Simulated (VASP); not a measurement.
# GeB17N18 (a cell with a defect) in VASP: a series of runs, part 2 of 2

VASP 6.6.1. Earlier steps stand in the parts before.

### 4 Single point, PBE

INCAR reads:

```
SYSTEM = GeB17N18
ALGO = Normal ; EDIFF = 1E-6
ENCUT = 520 ; GGA = PE
GGA_COMPAT = .FALSE. ; ISIF = 2
ISMEAR = 0 ; LASPH = .TRUE.
LCHARG = .FALSE. ; LREAL = Auto
LWAVE = .FALSE. ; NBANDS = 102
NELECT = 156.0 ; NELM = 120
PREC = Accurate ; SIGMA = 0.01
```

KPOINTS reads:

```
Automatic mesh
0
Gamma
  1 1 1
  0.25 0.25 0.25
```

POSCAR reads:

```
GeB17N18
1.0
    7.4650312809      0.0000000000      0.0000000000
   -3.7325156404      6.4649067293      0.0000000000
    0.0000000000      0.0000000000      6.4954828800
B N Ge
17 18 1
Direct
    0.0045336619      0.1668188982      0.2359003122
    0.3264296691      0.1614694946      0.7664104702
    0.0033682361      0.4989106790      0.2384991780
    0.3267742430      0.4995425637      0.7664164044
    0.0035337083      0.8335379619      0.2392271283
    0.3287218989      0.8313273543      0.7958795960
    0.3376324609      0.1677585233      0.2377693209
    0.6604662854      0.1613267088      0.7718386198
    0.3374458963      0.4989876679      0.2368977536
    0.3379567469      0.8335677083      0.2557709232
    0.6602738285      0.8334326758      0.7662593790
    0.6726325168      0.1679292864      0.2377552069
    0.9951338827      0.1647245711      0.7534577837
    0.6708060933      0.4996222230      0.2819331061
    0.9990780399      0.4995825548      0.7733307332
    0.6723322243      0.8334987052      0.2370625197
    0.9985161354      0.8334143588      0.7687017778
    0.2173762392      0.2754373239      0.7513698007
    0.1151427430      0.0561784116      0.2382577423
    0.2185031064      0.6085775380      0.7966583155
    0.1148131503      0.3891242308      0.2376516481
    0.2178123014      0.9421619034      0.7907629351
    0.1151087631      0.7226665755      0.2541024879
    0.5416951162      0.2572846979      0.7504083687
    0.4490153425      0.0565682943      0.2531989603
    0.5414868987      0.6187052748      0.7402590823
    0.4449782417      0.3876168762      0.2278329428
    0.5515364651      0.9421987269      0.7964346466
    0.4487353032      0.7225947736      0.2506099954
    0.8845929621      0.2755509897      0.7567741762
    0.7821118082      0.0561433521      0.2363098415
    0.9023751831      0.6177025902      0.7553996486
    0.7837338981      0.3876222604      0.2290925805
    0.8844198493      0.9423940584      0.7515458890
    0.7838266884      0.7258579337      0.2301668234
    0.6653607340      0.4975676910      0.6037028492
```

Potentials or basis: VASP PAW PBE potentials, release 64 (B, N, Ge_d).

Launch:

```sh
$ cat potpaw_PBE.64/B/POTCAR potpaw_PBE.64/N/POTCAR potpaw_PBE.64/Ge_d/POTCAR > POTCAR
$ mpirun -np 1 vasp_std > vasp.out
```

OUTCAR:

```text
SYSTEM = GeB17N18
   EDIFF = 1E-6
   ENCUT = 520
   GGA = PE
   ISIF = 2
   ISMEAR = 0
   LASPH = .TRUE.
   LREAL = Auto
   NELECT = 156.0
   NELM = 120
   PREC = Accurate

 ion  position               nearest neighbor table
   1  0.005  0.167  0.236-  19 1.43  21 1.44  31 1.44
   2  0.326  0.161  0.766-  24 1.40  22 1.43  18 1.45
   3  0.003  0.499  0.238-  33 1.42  21 1.43  23 1.45
   4  0.327  0.500  0.766-  26 1.40  20 1.42  18 1.45
   5  0.004  0.834  0.239-  35 1.42  19 1.44  23 1.44
   6  0.329  0.831  0.796-  22 1.43  20 1.44  28 1.44
   7  0.338  0.168  0.238-  27 1.42  19 1.44  25 1.44
   8  0.660  0.161  0.772-  24 1.40  28 1.43  30 1.45
   9  0.337  0.499  0.237-  27 1.42  21 1.44  29 1.45
  10  0.338  0.834  0.256-  29 1.43  23 1.44  25 1.44
  11  0.660  0.833  0.766-  26 1.40  28 1.42  34 1.45
  12  0.673  0.168  0.238-  33 1.42  31 1.43  25 1.45
  13  0.995  0.165  0.753-  30 1.43  18 1.44  34 1.44
  14  0.671  0.500  0.282-  33 1.49  35 1.50  27 1.50  36 2.09
  15  0.999  0.500  0.773-  32 1.40  20 1.43  30 1.45
  16  0.672  0.833  0.237-  35 1.42  31 1.44  29 1.45
  17  0.999  0.833  0.769-  32 1.40  22 1.42  34 1.45
  18  0.217  0.275  0.751-  13 1.44   2 1.45   4 1.45
  19  0.115  0.056  0.238-   1 1.43   7 1.44   5 1.44
  20  0.219  0.609  0.797-   4 1.42  15 1.43   6 1.44
[... 13 lines left out ...]
  34  0.884  0.942  0.752-  13 1.44  17 1.45  11 1.45
  35  0.784  0.726  0.230-  16 1.42   5 1.42  14 1.50
  36  0.665  0.498  0.604-  26 1.82  32 1.82  24 1.82  14 2.09

  LATTYP: Found a hexagonal cell.
 ALAT       =     7.4650312809
 C/A-ratio  =     0.8701213211

  Lattice vectors:

 A1 = (   7.4650312809,   0.0000000000,   0.0000000000)
 A2 = (  -3.7325156404,   6.4649067293,   0.0000000000)
 A3 = (   0.0000000000,   0.0000000000,   6.4954828800)

Analysis of symmetry for initial positions (statically):
=====================================================================
 Subroutine PRICEL returns:
 Original cell was already a primitive cell.

 Routine SETGRP: Setting up the symmetry group for a
 hexagonal supercell.

[... 191 lines left out ...]
   LORBIT       =      0    0 simple, 1 ext, 2 COOP (PROOUT), +10 PAW based schemes
   GGA     = PE    functional components
   LHFCALC =     F    Hartree Fock is set to
   AEXX    =    0.0000 exact exchange contribution
   IVDW    =     0    specifies the selected vdW correction
   LEPSILON=     F    determine dielectric tensor
   LRPA    =     F    only Hartree local field effects (RPA)
 non-spin polarized calculation
 Gauss-broadening in eV      SIGMA  =   0.01
  energy-cutoff  :      520.00
  volume of cell :      313.48
 maximum number of plane-waves:      8452
   NGX = 27   NGY = 27   NGZ = 25

 number of electron     155.9999986 magnetization

 Free energy of the ion-electron system (eV)
  ---------------------------------------------------
  ext. energy  EPLUGINS =         0.00000000
  ---------------------------------------------------
  free energy    TOTEN  =      -303.95203551 eV

  energy without entropy =     -303.95203551  energy(sigma->0) =     -303.95203551

 E-fermi :   4.2889     XC(G=0): -10.5104

 val. band max:        4.2433575809   @ k =   0.5000   0.2500   0.2500
 cond. band min:       7.0900861830   @ k =  -0.2500   0.5000   0.2500
 fundamental gap:      2.8467286021
 Fermi energy:         4.2889159691

 k-point     1 :       0.2500    0.2500    0.2500
  band No.  band energies     occupation
      1     -19.5458      2.00000
      2     -19.5434      2.00000
      3     -19.3379      2.00000
      4     -19.3357      2.00000
      5     -19.2482      2.00000
      6     -14.6482      2.00000
[... 547 lines left out ...]
     89       9.8351      0.00000
     90      10.1246      0.00000
 [bands above 90 left out]

------------------------ aborting loop because EDIFF is reached ----------------------------------------

  FORCE on cell =-STRESS in cart. coord.  units (eV):
  Direction    XX          YY          ZZ          XY          YZ          ZX
  --------------------------------------------------------------------------------------
  -------------------------------------------------------------------------------------
  Total       43.5809109     42.5288484     21.5484954     -0.6232503      0.1349971     -0.2166646
  in kB      222.7417092    217.3646255    110.1341988     -3.1854278      0.6899692     -1.1073709
  external PRESSURE =     183.4135111 kB  Pullay stress =       0.0000000 kB

 VOLUME and BASIS-vectors are now :
 -----------------------------------------------------------------------------
  energy-cutoff  :      520.00
  volume of cell :      313.48
      direct lattice vectors                 reciprocal lattice vectors
     7.465031281  0.000000000  0.000000000     0.133957912  0.077340636  0.000000000
    -3.732515640  6.464906729  0.000000000     0.000000000  0.154681273  0.000000000
     0.000000000  0.000000000  6.495482880     0.000000000  0.000000000  0.153953142

 POSITION                                       TOTAL-FORCE (eV/Angst)
 -----------------------------------------------------------------------------------
     -0.58881      1.07847      1.53229        -0.202494      0.093413      0.001596
      1.83412      1.04389      4.97821         0.101442     -0.152804      0.058794
     -1.83705      3.22541      1.54917        -0.188318      0.127434     -0.001282
      0.57483      3.22950      4.97824         0.227758     -0.112061     -0.072302
     -3.08481      5.38875      1.55390        -0.152693      0.123890     -0.008611
     -0.64902      5.37445      5.16962         0.160859     -0.074793      0.005409
[... 28 lines left out ...]
      3.14201      4.69260      1.49504         0.067141     -0.057750      0.000916
      3.10976      3.21673      3.92134         0.045999     -0.050103      0.093574
 -----------------------------------------------------------------------------------
    total drift:                               -0.001353      0.005519     -0.001341

  FREE ENERGIE OF THE ION-ELECTRON SYSTEM (eV)
  ---------------------------------------------------
  free  energy   TOTEN  =      -303.9520355138 eV

  energy  without entropy=     -303.9520355138  energy(sigma->0) =     -303.95203551
```

OSZICAR:

```text
N       E                     dE             d eps       ncg     rms          rms(c)
DAV:   1     0.130257612507E+04    0.13026E+04   -0.75815E+04  1588   0.193E+03
DAV:   2    -0.947189598287E+02   -0.13973E+04   -0.12814E+04  1554   0.655E+02
DAV:   3    -0.323094432192E+03   -0.22838E+03   -0.22421E+03  1404   0.185E+02
DAV:   4    -0.338598180645E+03   -0.15504E+02   -0.15439E+02  1440   0.503E+01
DAV:   5    -0.339116947652E+03   -0.51877E+00   -0.51822E+00  1544   0.875E+00    0.349E+01
DAV:   6    -0.307254418724E+03    0.31863E+02   -0.87428E+01  1760   0.357E+01    0.158E+01
DAV:   7    -0.304642390098E+03    0.26120E+01   -0.61072E+00  1488   0.840E+00    0.939E+00
DAV:   8    -0.303951041111E+03    0.69135E+00   -0.22641E+00  1472   0.529E+00    0.122E+00
DAV:   9    -0.303945718303E+03    0.53228E-02   -0.12816E-01  1432   0.166E+00    0.689E-01
DAV:  10    -0.303950843367E+03   -0.51251E-02   -0.29883E-02  1496   0.655E-01    0.306E-01
DAV:  11    -0.303951342175E+03   -0.49881E-03   -0.45520E-03  1424   0.313E-01    0.116E-01
DAV:  12    -0.303951946811E+03   -0.60464E-03   -0.13793E-03  1352   0.144E-01    0.484E-02
DAV:  13    -0.303952019820E+03   -0.73008E-04   -0.13607E-04  1392   0.517E-02    0.217E-02
DAV:  14    -0.303952033441E+03   -0.13621E-04   -0.38584E-05  1504   0.230E-02    0.119E-02
DAV:  15    -0.303952035262E+03   -0.18219E-05   -0.32270E-06  1176   0.754E-03    0.500E-03
DAV:  16    -0.303952035514E+03   -0.25136E-06   -0.20979E-06   912   0.555E-03
   1 F= -.30395204E+03 E0= -.30395204E+03  d E =-.141528E-11
```

Wall time 7.4 min (1 thread of Intel Xeon 8481C, shared host); peak memory 0.44 GiB.

What came out:

- Free energy: -303.9520 eV
- Largest force: 0.307 eV/Å

Forces on the atoms (eV/Å):
```
B   -0.202  0.093  0.002
B    0.101 -0.153  0.059
B   -0.188  0.127 -0.001
B    0.228 -0.112 -0.072
B   -0.153  0.124 -0.009
B    0.161 -0.075  0.005
B   -0.152  0.101  0.006
B    0.132 -0.070 -0.019
B   -0.168  0.074  0.001
B   -0.146  0.111  0.003
B    0.198 -0.109 -0.038
B   -0.201  0.100 -0.017
B    0.141 -0.087  0.005
B   -0.105  0.071  0.031
B    0.167 -0.113  0.017
B   -0.132  0.117  0.010
B    0.142 -0.046  0.040
N   -0.121  0.081  0.012
N    0.181 -0.134 -0.034
N   -0.281  0.120 -0.032
N    0.260 -0.102 -0.002
N   -0.170  0.145  0.060
N    0.148 -0.123 -0.002
N    0.003  0.158 -0.083
N    0.119 -0.115 -0.017
N   -0.101  0.049  0.088
N    0.144 -0.099  0.011
N   -0.196  0.096 -0.042
N    0.148 -0.097  0.018
N   -0.140  0.084 -0.029
N    0.221 -0.152  0.026
N   -0.173  0.038 -0.086
N    0.130 -0.080 -0.024
N   -0.109  0.086  0.019
N    0.067 -0.058  0.001
Ge   0.046 -0.050  0.094
```

Levels at points of the mesh, in eV from the Fermi level:
```
           k point  band 76  band 77  band 78  band 79  band 80  band 81
(0.25, 0.25, 0.25)    -1.79    -1.69    -0.05     2.83     2.98     3.46
```

Caveat: the cell carries a net charge on a neutralising background, which shifts energy and pressure; the cell is charged against a uniform background, so pressure and absolute levels hang on convention.

### 5 Single point, PBE

INCAR reads:

```
  ALGO = Normal
  EDIFF = 1E-6
  ENCUT = 520
  GGA = PE
  GGA_COMPAT = False
  ISIF = 2
  ISMEAR = 0
  LASPH = True
  LCHARG = True
  LELF = True
  LREAL = Auto
  LVHAR = True
  LWAVE = False
  NBANDS = 102
  NELECT = 156.0
  NELM = 120
  PREC = Accurate
  SIGMA = 0.01
```

KPOINTS is that of step 4.

Changes to POSCAR since step 4:

```diff
@@ -2,5 +2,5 @@
 1.0
-    7.4650312809      0.0000000000      0.0000000000
-   -3.7325156404      6.4649067293      0.0000000000
-    0.0000000000      0.0000000000      6.4954828800
+    7.4650312844      0.0000000000      0.0000000000
+   -3.7325156422      6.4649067324      0.0000000000
+    0.0000000000      0.0000000000      6.4954828762
 B N Ge
```

Launch:

```sh
$ cat potpaw_PBE.64/B/POTCAR potpaw_PBE.64/N/POTCAR potpaw_PBE.64/Ge_d/POTCAR > POTCAR
$ mpirun -np 1 vasp_std > vasp.out
```

Run time: 6.9 min. Hardware: 1 thread of Intel Xeon 8481C, shared host; peak memory 0.45 GiB.

Results (log left out):

```
Free energy   : -303.9520 eV
Largest force : 0.307 eV/Å
```

Forces on the atoms (eV/Å):
```
B   -0.202  0.093  0.002
B    0.101 -0.153  0.059
B   -0.188  0.127 -0.001
B    0.228 -0.112 -0.072
B   -0.153  0.124 -0.009
B    0.161 -0.075  0.005
B   -0.152  0.101  0.006
B    0.132 -0.070 -0.019
B   -0.168  0.074  0.001
B   -0.146  0.111  0.003
B    0.198 -0.109 -0.038
B   -0.201  0.100 -0.017
B    0.141 -0.087  0.005
B   -0.105  0.071  0.031
B    0.167 -0.113  0.017
B   -0.132  0.117  0.010
B    0.142 -0.046  0.040
N   -0.121  0.081  0.012
N    0.181 -0.134 -0.034
N   -0.281  0.120 -0.032
N    0.260 -0.102 -0.002
N   -0.170  0.145  0.060
N    0.148 -0.123 -0.002
N    0.003  0.158 -0.083
N    0.119 -0.115 -0.017
N   -0.101  0.049  0.088
N    0.144 -0.099  0.011
N   -0.196  0.096 -0.042
N    0.148 -0.097  0.018
N   -0.140  0.084 -0.029
N    0.221 -0.152  0.026
N   -0.173  0.038 -0.086
N    0.130 -0.080 -0.024
N   -0.109  0.086  0.019
N    0.067 -0.058  0.001
Ge   0.046 -0.050  0.094
```

Levels at points of the mesh, in eV from the Fermi level:
```tsv
k point	band 74	band 75	band 76	band 77	band 78	band 79	band 80	band 81	band 82	band 83
(0.25, 0.25, 0.25)	-2.06	-1.89	-1.79	-1.69	-0.05	2.83	2.98	3.46	3.94	4.04
```

Caveat: the cell carries a net charge on a neutralising background, which shifts energy and pressure; the cell is charged against a uniform background, so pressure and absolute levels hang on convention.
